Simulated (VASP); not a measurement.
Wanted: the native input for a VASP 6.6.1 run.

```
Task                   : single point
Functional             : PBE
Potentials or basis    : VASP PAW PBE potentials, release 64 (Nb_sv, P)
Cutoff                 : 520 eV
k mesh                 : 4 × 4 × 4
Occupations            : gaussian, width 0.1 eV
Spin                   : no spin polarisation
Dipole correction      : no
Further INCAR settings : ALGO = Normal; EDIFF = 1e-07; NBANDS = 32
```

The structure of NbP2 lies in POSCAR:

```
NbP2
1.0
    6.4504618026      0.0000000000      0.0000000000
    0.0000000000      6.4504618026      0.0000000000
    0.0000000000      0.0000000000      2.9764212797
Nb P
2 4
Direct
    0.5000000000      0.5000000000      0.0000000000
    0.0000000000      0.0000000000      0.5000000000
    0.7500000000      0.2500000000      0.2500000000
    0.2500000000      0.7500000000      0.2500000000
    0.2500000000      0.2500000000      0.7500000000
    0.7500000000      0.7500000000      0.7500000000
```

These files were run (other wordings do the same):

INCAR

```
SYSTEM = NbP2
PREC = Accurate
ENCUT = 520
EDIFF = 1E-7
ISMEAR = 0
SIGMA = 0.1
LREAL = .False.
LASPH = .True.
NELM = 80
ALGO = Normal
ISIF = 2
LWAVE = .False.
LCHARG = .True.
GGA = PE
LELF = .True.
LVHAR = .True.
NBANDS = 32
```

KPOINTS

```
regular mesh
0
Gamma
  4 4 4
  0 0 0
```

Potentials or basis: VASP PAW PBE potentials, release 64 (Nb_sv, P).

Launch:

```bash
$ cat potpaw_PBE.64/Nb_sv/POTCAR potpaw_PBE.64/P/POTCAR > POTCAR
$ mpirun -np 1 vasp_std > vasp.out
```

Results of the run:

```
Pressure               : -0.5 GPa
Band gap on the k mesh : zero (band 23 reaches 8.10 eV, above the bottom of band 24 at 5.24 eV)
```

Caveat: the k points lie up to 0.53 Å⁻¹ apart.

It took 46 s on 1 thread of AMD EPYC 9R45 96-Core Processor (Zen 5), with other jobs on the host, peak memory 0.22 GiB.
